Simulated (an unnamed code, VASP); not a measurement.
## One calculation of CdBi2, two programs

File INCAR:

```
ALGO = Fast
EDIFF = 1E-6
EDIFFG = -0.04
ENCUT = 600
GGA = PE
IBRION = 2
ISIF = 3
ISMEAR = 0
LASPH = True
LCHARG = False
LREAL = False
LWAVE = False
NELM = 60
NSW = 90
PREC = Accurate
SIGMA = 0.1
```

File KPOINTS:

```
k-points
0
Gamma
  6 6 2
```

File POSCAR:

```
CdBi2
1.0
    3.6246709976      0.0000000000      0.0000000000
   -1.8123354988      3.1390571643      0.0000000000
    0.0000000000      0.0000000000     14.0984838136
Cd Bi
2 4
Direct
    0.3333333333      0.6666666667      0.2500000000
    0.6666666667      0.3333333333      0.7500000000
    0.3333333333      0.6666666667      0.6275000000
    0.6666666667      0.3333333333      0.1275000000
    0.3333333333      0.6666666667      0.8725000000
    0.6666666667      0.3333333333      0.3725000000
```

Input for the unnamed code:

```yaml
crystal:
  lattice:
    - [3.6246709976, 0.0, 0.0]
    - [-1.8123354988, 3.1390571643, 0.0]
    - [0.0, 0.0, 14.0984838136]
  atoms:
    - { symbol: Cd, position: [0.3333333333, 0.6666666667, 0.25] }
    - { symbol: Cd, position: [0.6666666667, 0.3333333333, 0.75] }
    - { symbol: Bi, position: [0.3333333333, 0.6666666667, 0.6275] }
    - { symbol: Bi, position: [0.6666666667, 0.3333333333, 0.1275] }
    - { symbol: Bi, position: [0.3333333333, 0.6666666667, 0.8725] }
    - { symbol: Bi, position: [0.6666666667, 0.3333333333, 0.3725] }
basis:
  ecutwfc: 420
kpoints:
  mp_grid: { grid: [6, 6, 2] }
hamiltonian:
  xc: pbe
scf:
  occupations: { method: gaussian, width: 0.1 }
  lower_state_search: "off"
output:
  forces: true
  stress: true
  eigenvalues: true
relax:
  adjacent_minimum: "off"
  f_tol: 0.04
  max_steps: 70
  cell: { stress_tol: 0.4 }
```

Alike in both runs: task relaxation of cell and atoms; functional PBE; k mesh 6 × 6 × 2; occupations gaussian, width 0.1 eV; no spin polarisation.

|  | VASP | unnamed code |
| --- | --- | --- |
| version | VASP 6.6.1 | unnamed code |
| potentials or method | VASP PAW PBE potentials, release 64 (Cd, Bi_d), cutoff 600 eV | scalar-relativistic, plane waves, PAW |
| valence electrons in the cell | 84 | 100 |

The unnamed code gave:

* gap on the k mesh at the Fermi level, each at its own relaxed structure (eV): none
* relaxed volume (Å³/atom): 30.20
* relaxed cell length with the largest relative difference (Å): 14.175

**Question.** What did VASP give for the same quantities?

**Answer.** gap on the k mesh at the Fermi level, each at its own relaxed structure (eV): none; relaxed volume (Å³/atom): 33.08; relaxed cell length with the largest relative difference (Å): 11.784.

A gap of «none» marks a metal or a gap that the smearing closes. One of these differences is far larger than is usual between the two programs; its cause wasn't traced. VASP's potentials hold 84 valence electrons a cell and the unnamed code's 100, so a difference there can come from the potentials and not from the codes.

Neither program's run includes spin-orbit coupling. Noted on VASP's run: the volume moved by over 15 %.

Run times:

|  | unnamed code | VASP |
| --- | --- | --- |
| wall time | 62 s | not given |
| run on | 1 thread | 1 core |
| processor | Arm Neoverse V1 | Intel Xeon 6975P-C (Granite Rapids) |
| launch command | `dft run input.yaml --threads 1 --pin off --max-ram 2560MiB --backend cpu --events-out ev --progress --plain --runs-dir out` | `mpirun -np 1 vasp_std > vasp.out` |

Each time is that of a single run on a host shared with other jobs, which can slow it. The unnamed code's time covers its whole relaxation, of 7 steps. The unnamed code was a development build.
